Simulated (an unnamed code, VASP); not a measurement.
## Ag in VASP and in the unnamed code

The input INCAR:

```
SYSTEM = Ag
PREC = Accurate
ENCUT = 520
EDIFF = 1E-6
ISMEAR = 0
SIGMA = 0.15
LREAL = .FALSE.
LASPH = .TRUE.
NELM = 80
ALGO = Fast
ISIF = 2
LWAVE = .FALSE.
LCHARG = .FALSE.
GGA = PS
NBANDS = 18
```

Contents of KPOINTS:

```
Automatic mesh
0
G
  24 24 14
  0 0 0
```

Contents of POSCAR:

```
Ag
1.0
    2.8670626684      0.0000000000      0.0000000000
   -1.4335313342      2.4829491051      0.0000000000
    0.0000000000      0.0000000000      5.0659721232
Ag
2
Direct
    0.3333333333      0.6666666667      0.2500000000
    0.6666666667      0.3333333333      0.7500000000
```

Input for the unnamed code:

```yaml
crystal:
  lattice:
    - [2.8670626684, 0.0, 0.0]
    - [-1.4335313342, 2.4829491051, 0.0]
    - [0.0, 0.0, 5.0659721232]
  atoms:
    - { symbol: Ag, position: [0.3333333333, 0.6666666667, 0.25] }
    - { symbol: Ag, position: [0.6666666667, 0.3333333333, 0.75] }
basis:
  ecutwfc: 420
kpoints:
  mp_grid: { grid: [24, 24, 14] }
hamiltonian:
  xc: pbesol
scf:
  occupations: { method: gaussian, width: 0.15 }
output:
  forces: true
  stress: true
  eigenvalues: true
```

Change from the starting cell: strain +0.000 along x and y, +0.080 along z, atoms carried along.

Alike in both runs: task single point; functional PBEsol; k mesh 24 × 24 × 14; occupations gaussian, width 0.15 eV; no spin polarisation.

```csv
,VASP,unnamed code
version,VASP 6.6.1,unnamed code
potentials or method,"VASP PAW PBE potentials, release 64 (Ag)","scalar-relativistic, plane waves, PAW"
plane-wave cutoff (eV),520,420
valence electrons in the cell,22,38
```

```csv
,VASP,unnamed code,unnamed code less VASP
gap on the k mesh at the Fermi level (eV),none,none,-
pressure (GPa),-6.8,-6.6,+0.18
"traceless stress, the component that is largest in VASP (GPa)",-3.91,-3.94,-0.026
```

VASP's potentials were made for PBE, not for PBEsol. A gap of «none» marks a metal or a gap that the smearing closes. VASP's potentials hold 22 valence electrons a cell and the unnamed code's 38, so a difference there can come from the potentials and not from the codes.

Run times:

|  | VASP | unnamed code |
| --- | --- | --- |
| wall time | not given | 8.5 s |
| run on | 1 core | 2 threads |
| processor | Intel Xeon 6975P-C (Granite Rapids) | Arm Neoverse V1 |
| launch command | `mpirun -np 1 vasp_std > vasp.out` | `dft run input.yaml --threads 2 --pin off --max-ram 5120MiB --backend cpu --events-out ev --progress --plain --runs-dir out` |

Each run was timed once on a shared host, so it is rough. A time includes anything else that the run computed. The unnamed code was a development build. These times show the scale of the cost.
